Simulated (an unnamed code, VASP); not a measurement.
Two plane-wave programs on GaAs

```
Ga As
1.0
     0.04716    2.86253    2.86253
     2.86253    0.04716    2.86253
     2.86253    2.86253    0.04716
Ga As
1 1
Direct
  0.00106 0.00106 0.00106
  0.24894 0.24894 0.24894
```

Change from the starting cell: strained cell.

Alike in both runs: functional PBEsol; k mesh 9 × 9 × 9; occupations gaussian, width 0.02 eV; no spin polarisation.

The unnamed code relaxed the structure, and its values are those at the end. VASP's run is a single point on that final structure, the one shown.

```csv
,VASP,unnamed code
version,VASP 6.6.1,unnamed code
potentials or method,"VASP PAW PBE potentials, release 64 (Ga_d, As)","scalar-relativistic, plane waves, PAW"
plane-wave cutoff (eV),500,420
valence electrons in the cell,18,28
```

The unnamed code gave:

* gap on the k mesh at the Fermi level (eV): 0.27
* least direct gap on the mesh (eV): 0.27
* pressure (GPa): -0.7

Question: What did VASP give for the same quantities?

Answer: gap on the k mesh at the Fermi level (eV): 0.28; least direct gap on the mesh (eV): 0.28; pressure (GPa): -0.5.

VASP's potentials were made for PBE, not for PBEsol. VASP's potentials hold 18 valence electrons a cell and the unnamed code's 28, so a difference there can come from the potentials and not from the codes. The unnamed code's warnings: stress scf threshold loose.

Run times:

|  | unnamed code | VASP |
| --- | --- | --- |
| wall time | 9.9 s | not given |
| run on | 4 threads | 1 core |
| processor | Intel Xeon Platinum 8259CL (Skylake/Cascade Lake) | virtual AMD Turin |
| launch command | `dft run input.yaml --threads 4 --pin off --max-ram 10240MiB --backend cpu --events-out ev --progress --plain --runs-dir out` | `mpirun -np 1 vasp_std > vasp.out` |

Each run was timed once on a shared host, so it is rough. The unnamed code's time covers its whole relaxation, of 4 steps. The unnamed code was a development build.
